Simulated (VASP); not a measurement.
# As (P4/nmm) in VASP: relaxation of cell and atoms with PBE

Aim: the relaxation of cell and atoms of As with PBE.

Program: VASP 6.6.1. These are calculated values, not measurements. Logs are shortened: lines on timing, memory, paths and dates and some standing lists are left out, and cuts for length are marked.

## 1. The cell of the first run

The structure is tetragonal, space group P4/nmm (No. 129). The conventional cell has a = 3.816 Å, b = 3.816 Å, c = 11.135 Å, α = 90.00°, β = 90.00°, γ = 90.00°. Within 3.6 Å of As (site symmetry 2mm) lie 7 As at 2.70 to 3.08 Å. Within 3.6 Å of As (site symmetry -4m2) lie 6 As at 2.70 Å. Within 3.9 Å of As (site symmetry 4mm) lie 16 As at 2.84 to 3.82 Å.

The cell was generated, and may not be a known phase.

## 2. Relaxation of cell and atoms, PBE

File INCAR:

```
PREC = Accurate ; ENCUT = 600
EDIFF = 1E-7 ; ISMEAR = 0
SIGMA = 0.1 ; LREAL = F
LASPH = T ; NELM = 60
ALGO = Normal ; ISIF = 3
LWAVE = F ; LCHARG = F
GGA = PE ; IBRION = 2
NSW = 100 ; EDIFFG = -0.01
```

File KPOINTS:

```
Automatic mesh
0
Gamma
  10 10 4
```

File POSCAR:

```
As
1.0
    3.8160484106      0.0000000000      0.0000000000
    0.0000000000      3.8160484106      0.0000000000
    0.0000000000      0.0000000000     11.1352398546
As
8
Direct
    0.0000000000      0.0000000000      0.7426207338
    0.0000000000      0.0000000000      0.2573792662
    0.5000000000      0.5000000000      0.2573792662
    0.5000000000      0.5000000000      0.7426207338
    0.0000000000      0.0000000000      0.5000000000
    0.5000000000      0.5000000000      0.5000000000
    0.0000000000      0.5000000000      0.0398417923
    0.5000000000      0.0000000000      0.9601582077
```

Potentials or basis: VASP PAW PBE potentials, release 64 (As).

Run with:

```console
> cat potpaw_PBE.64/As/POTCAR > POTCAR
> mpirun -np 1 vasp_std > vasp.out
```

OUTCAR:

```text
PREC = Accurate
   ENCUT = 600
   EDIFF = 1E-7
   ISMEAR = 0
   LREAL = F
   LASPH = T
   NELM = 60
   ISIF = 3
   GGA = PE
   IBRION = 2
   NSW = 100
   EDIFFG = -0.01

 ion  position               nearest neighbor table
   1  0.000  0.000  0.743-   4 2.70   4 2.70   4 2.70   4 2.70   5 2.70
   2  0.000  0.000  0.257-   3 2.70   3 2.70   3 2.70   3 2.70   5 2.70
   3  0.500  0.500  0.257-   2 2.70   2 2.70   2 2.70   2 2.70   6 2.70
   4  0.500  0.500  0.743-   1 2.70   1 2.70   1 2.70   1 2.70   6 2.70
   5  0.000  0.000  0.500-   6 2.70   6 2.70   6 2.70   6 2.70   1 2.70   2 2.70
   6  0.500  0.500  0.500-   5 2.70   5 2.70   5 2.70   5 2.70   3 2.70   4 2.70
   7  0.000  0.500  0.040-   8 2.84   8 2.84   8 2.84   8 2.84
   8  0.500  0.000  0.960-   7 2.84   7 2.84   7 2.84   7 2.84

  LATTYP: Found a simple tetragonal cell.
 ALAT       =     3.8160484106
 C/A-ratio  =     2.9180027758

  Lattice vectors:

 A1 = (   3.8160484106,   0.0000000000,   0.0000000000)
 A2 = (   0.0000000000,   3.8160484106,   0.0000000000)
 A3 = (   0.0000000000,   0.0000000000,  11.1352398546)

Analysis of symmetry for initial positions (statically):
=====================================================================
 Subroutine PRICEL returns:
 Original cell was already a primitive cell.

 Routine SETGRP: Setting up the symmetry group for a
 simple tetragonal supercell.

 Subroutine GETGRP returns: Found 16 space group operations
 (whereof  8 operations were pure point group operations)
 out of a pool of 16 trial point group operations.

The static configuration has the point symmetry D_2d.
 The point group associated with its full space group is D_4h.

Analysis of symmetry for dynamics (positions and initial velocities):
=====================================================================
 Subroutine PRICEL returns:
 Original cell was already a primitive cell.

 Routine SETGRP: Setting up the symmetry group for a
 simple tetragonal supercell.

 Subroutine GETGRP returns: Found 16 space group operations
 (whereof  8 operations were pure point group operations)
 out of a pool of 16 trial point group operations.

The dynamic configuration has the point symmetry D_2d.
 The point group associated with its full space group is D_4h.

 Subroutine INISYM returns: Found 16 space group operations
 (whereof  8 operations are pure point group operations),
 and found     1 'primitive' translations

----------------------------------------------------------------------------------------

                                     Primitive cell

  volume of cell :     162.1539

  direct lattice vectors                    reciprocal lattice vectors
     3.816048411  0.000000000  0.000000000     0.262051183  0.000000000  0.000000000
     0.000000000  3.816048411  0.000000000     0.000000000  0.262051183  0.000000000
     0.000000000  0.000000000 11.135239855     0.000000000  0.000000000  0.089804981

  length of vectors
     3.816048411  3.816048411 11.135239855     0.262051183  0.262051183  0.089804981

  position of ions in fractional coordinates (direct lattice)
     0.000000000  0.000000000  0.742620734
     0.000000000  0.000000000  0.257379266
     0.500000000  0.500000000  0.257379266
     0.500000000  0.500000000  0.742620734
     0.000000000  0.000000000  0.500000000
     0.500000000  0.500000000  0.500000000
     0.000000000  0.500000000  0.039841792
     0.500000000  0.000000000  0.960158208

  ion indices of the primitive-cell ions
   primitive index   ion index
                 1           1
                 2           2
                 3           3
                 4           4
                 5           5
                 6           6
                 7           7
                 8           8

----------------------------------------------------------------------------------------

 KPOINTS: Automatic mesh

Automatic generation of k-mesh.
 Grid dimensions read from file:
 generate k-points for:   10   10    4

 Generating k-lattice:

  Cartesian coordinates                     Fractional coordinates (reciprocal lattice)
     0.026205118  0.000000000  0.000000000     0.100000000  0.000000000  0.000000000
     0.000000000  0.026205118  0.000000000     0.000000000  0.100000000  0.000000000
     0.000000000  0.000000000  0.022451245     0.000000000  0.000000000  0.250000000

  Length of vectors
     0.026205118  0.026205118  0.022451245

  Shift w.r.t. Gamma in fractional coordinates (k-lattice)
     0.000000000  0.000000000  0.000000000

 Subroutine IBZKPT returns following result:
 ===========================================

 Found     63 irreducible k-points:

 Following reciprocal coordinates:
            Coordinates               Weight
  0.000000  0.000000  0.000000      1.000000
  0.100000  0.000000  0.000000      4.000000
  0.200000  0.000000  0.000000      4.000000
  0.300000  0.000000  0.000000      4.000000
  0.400000  0.000000  0.000000      4.000000
  0.500000  0.000000  0.000000      2.000000
[... 16 lines left out ...]
  0.100000  0.000000  0.250000      8.000000
  0.200000  0.000000  0.250000      8.000000
 [... further k-points ...]
   k-points           NKPTS =     63   k-points in BZ     NKDIM =     63   number of bands    NBANDS=     25
   number of dos      NEDOS =    301   number of ions     NIONS =      8
   total plane-waves  NPLWV =  81000
   dimension x,y,z NGX =    30 NGY =   30 NGZ =   90
   dimension x,y,z NGXF=    60 NGYF=   60 NGZF=  180
   ions per type =               8
   NGX,Y,Z   is equivalent  to a cutoff of  13.07, 13.07, 13.44 a.u.
   NGXF,Y,Z  is equivalent  to a cutoff of  26.14, 26.14, 26.87 a.u.
 SYSTEM =  unknown system
   PREC   = accura    normal or accurate (medium, high low for compatibility)
   ISTART =      0    job   : 0-new  1-cont  2-samecut
   ICHARG =      2    charge: 1-file 2-atom 10-const
   ISPIN  =      1    spin polarized calculation?
   LNONCOLLINEAR =      F non collinear calculations
   LSORBIT =      F    spin-orbit coupling
   LASPH  =      T    aspherical Exc in radial PAW
   ENCUT  =  600.0 eV  44.10 Ry    6.64 a.u.   7.62  7.62 22.24*2*pi/ulx,y,z
   NELM   =     60;   NELMIN=  2; NELMDL= -5     # of ELM steps
   EDIFF  = 0.1E-06   stopping-criterion for ELM
   LREAL  =      F    real-space projection
   EDIFFG = -.1E-01   stopping-criterion for IOM
   NSW    =    100    number of steps for IOM
   IBRION =      2    ionic relax: 0-MD 1-quasi-New 2-CG
   NFREE  =      1    steps in history (QN), initial steepest desc. (CG)
   ISIF   =      3    stress and relaxation
   ISYM   =      2    0-nonsym 1-usesym 2-fastsym
   POTIM  = 0.5000    time-step for ionic-motion
   TEBEG  =    0.0;   TEEND  =   0.0 temperature during run
   PSTRESS=    0.0 pullay stress
   NELECT =      40.0000    total number of electrons
   NUPDOWN=      -1.0000    fix difference up-down
   EMIN   =  10.00;   EMAX   =-10.00  energy-range for DOS
   EFERMI =   0.00;   METHOD = LEGACY
   ISMEAR =     0;   SIGMA  =   0.10  broadening in eV -4-tet -1-fermi 0-gaus
   EFERMI_NEDOS =   21; number of points for ismear=-14 and -15
   IALGO  =     38    algorithm
   IMIX   =      4    mixing-type and parameters
     AMIX     =   0.40;   BMIX     =  1.00
     AMIX_MAG =   1.60;   BMIX_MAG =  1.00
  volume/ion in A,a.u.               =      20.27       136.78
  Fermi-wavevector in a.u.,A,eV,Ry     =   1.026721  1.940221 14.342659  1.054156
  Thomas-Fermi vector in A             =   2.160628
   LORBIT       =      0    0 simple, 1 ext, 2 COOP (PROOUT), +10 PAW based schemes
   GGA     = PE    functional components
   LHFCALC =     F    Hartree Fock is set to
   AEXX    =    0.0000 exact exchange contribution
   IVDW    =     0    specifies the selected vdW correction
   LEPSILON=     F    determine dielectric tensor
   LRPA    =     F    only Hartree local field effects (RPA)
 conjugate gradient relaxation of ions
 non-spin polarized calculation
 Gauss-broadening in eV      SIGMA  =   0.10
  energy-cutoff  :      600.00
  volume of cell :      162.15
 maximum number of plane-waves:      5441
   NGX = 15   NGY = 15   NGZ = 45

--------------------------------------- Ionic step        1  -------------------------------------------

 number of electron      40.0000007 magnetization

 Free energy of the ion-electron system (eV)
  ---------------------------------------------------
  ext. energy  EPLUGINS =         0.00000000
  ---------------------------------------------------
  free energy    TOTEN  =       -35.32578433 eV

  energy without entropy =      -35.30865338  energy(sigma->0) =      -35.31721886

------------------------ aborting loop because EDIFF is reached ----------------------------------------

  FORCE on cell =-STRESS in cart. coord.  units (eV):
  Direction    XX          YY          ZZ          XY          YZ          ZX
  --------------------------------------------------------------------------------------
  -------------------------------------------------------------------------------------
  Total        0.6304356      0.6304356      0.8882737      0.0000000      0.0000000      0.0000000
  in kB        6.2290811      6.2290811      8.7766759      0.0000000      0.0000000      0.0000000
  external PRESSURE =       7.0782794 kB  Pullay stress =       0.0000000 kB
[... 107 lines left out ...]
  FREE ENERGIE OF THE ION-ELECTRON SYSTEM (eV)
  ---------------------------------------------------
  free  energy   TOTEN  =       -35.3316974548 eV

  energy  without entropy=      -35.3136319019  energy(sigma->0) =      -35.32266468

[... ionic steps 4 to 10 ...]

--------------------------------------- Ionic step       11  -------------------------------------------

 number of electron      40.0000009 magnetization

------------------------ aborting loop because EDIFF is reached ----------------------------------------

  FORCE on cell =-STRESS in cart. coord.  units (eV):
  Direction    XX          YY          ZZ          XY          YZ          ZX
  --------------------------------------------------------------------------------------
  -------------------------------------------------------------------------------------
  Total        0.0887700      0.0887700      0.1844292      0.0000000      0.0000000      0.0000000
  in kB        0.8636832      0.8636832      1.7943939      0.0000000      0.0000000      0.0000000
  external PRESSURE =       1.1739201 kB  Pullay stress =       0.0000000 kB
[... 69 lines left out ...]
  energy  without entropy=      -35.3276225219  energy(sigma->0) =      -35.33745243

--------------------------------------- Ionic step       13  -------------------------------------------

 number of electron      40.0000009 magnetization

 Free energy of the ion-electron system (eV)
  ---------------------------------------------------
  ext. energy  EPLUGINS =         0.00000000
  ---------------------------------------------------
  free energy    TOTEN  =       -35.34736366 eV

  energy without entropy =      -35.32784705  energy(sigma->0) =      -35.33760535

 E-fermi :   5.5199     XC(G=0): -10.2730

 val. band max:        5.5068669421   @ k =   0.2000   0.2000   0.0000
 cond. band min:       5.5248072980   @ k =   0.3000   0.2000   0.2500
 fundamental gap:      0.0179403560
 Fermi energy:         5.5199462325

 k-point     1 :       0.0000    0.0000    0.0000
  band No.  band energies     occupation
      1      -9.3326      2.00000
      2      -8.3952      2.00000
      3      -7.7915      2.00000
      4      -6.4321      2.00000
      5      -2.7417      2.00000
      6      -2.6854      2.00000
[... 661 lines left out ...]
     24       8.0386      0.00000
     25       8.1538      0.00000

 [... further k-points ...]

------------------------ aborting loop because EDIFF is reached ----------------------------------------

  FORCE on cell =-STRESS in cart. coord.  units (eV):
  Direction    XX          YY          ZZ          XY          YZ          ZX
  --------------------------------------------------------------------------------------
  -------------------------------------------------------------------------------------
  Total       -0.0556569     -0.0556569     -0.0387638      0.0000000      0.0000000      0.0000000
  in kB       -0.5401611     -0.5401611     -0.3762103      0.0000000      0.0000000      0.0000000
  external PRESSURE =      -0.4855109 kB  Pullay stress =       0.0000000 kB
[... 23 lines left out ...]
  FREE ENERGIE OF THE ION-ELECTRON SYSTEM (eV)
  ---------------------------------------------------
  free  energy   TOTEN  =       -35.3473636605 eV

  energy  without entropy=      -35.3278470464  energy(sigma->0) =      -35.33760535

 reached required accuracy - stopping structural energy minimisation
```

Run time: 39 min. Hardware: 1 thread of Intel Xeon 8259CL, shared host; peak memory 0.44 GiB.

Results:

```
Free energy                           : -35.3474 eV
Relaxed volume                        : 20.64 Å³/atom
Relaxed cell                          : a = 3.816 Å, b = 3.816 Å, c = 11.338 Å, α = 90.00°, β = 90.00°, γ = 90.00°
Space group after relaxing (to 0.1 Å) : P4/nmm (No. 129)
Energy gained by relaxing             : 2.7 meV/atom
Ionic steps                           : 13
Pressure after relaxing               : 0.0 GPa
Largest force after relaxing          : 0.004 eV/Å
Band gap on the k mesh                : zero (bands 20 and 21 overlap by 0.66 eV)
```

Forces in eV/Å, atoms in the order of the input:
```
As   0.000  0.000 -0.002
As   0.000  0.000  0.002
As   0.000  0.000  0.002
As   0.000  0.000 -0.002
As   0.000  0.000  0.000
As   0.000  0.000  0.000
As   0.000  0.000  0.004
As   0.000  0.000 -0.004
```

The path:
```
step  energy change (eV)  largest force (eV/Å)  pressure (GPa)  volume (Å³)
   1              0.0000                0.1076            0.71       162.15
   2             -0.0059                0.1176           -0.26       164.26
   3             -0.0059                0.1173           -0.24       164.20
   4             -0.0100                0.1063           -0.19       164.24
   5             -0.0178                0.0722           -0.02       164.37
   6             -0.0146                0.1035            0.44       164.59
   7             -0.0195                0.0528            0.14       164.45
   8             -0.0197                0.0433           -0.18       165.37
   9             -0.0208                0.0481           -0.04       164.93
  10             -0.0211                0.0348            0.05       164.79
  11             -0.0213                0.0240            0.12       164.67
  12             -0.0215                0.0155            0.04       164.85
  13             -0.0216                0.0042           -0.05       165.08
```

Final structure:
```
CELL_PARAMETERS angstrom
3.81583 0.00000 0.00000
0.00000 3.81583 0.00000
0.00000 0.00000 11.33775
ATOMIC_POSITIONS crystal
As 0.00000 0.00000 0.73691
As 0.00000 0.00000 0.26309
As 0.50000 0.50000 0.26309
As 0.50000 0.50000 0.73691
As 0.00000 0.00000 0.50000
As 0.50000 0.50000 0.50000
As 0.00000 0.50000 0.03870
As 0.50000 0.00000 0.96130
```
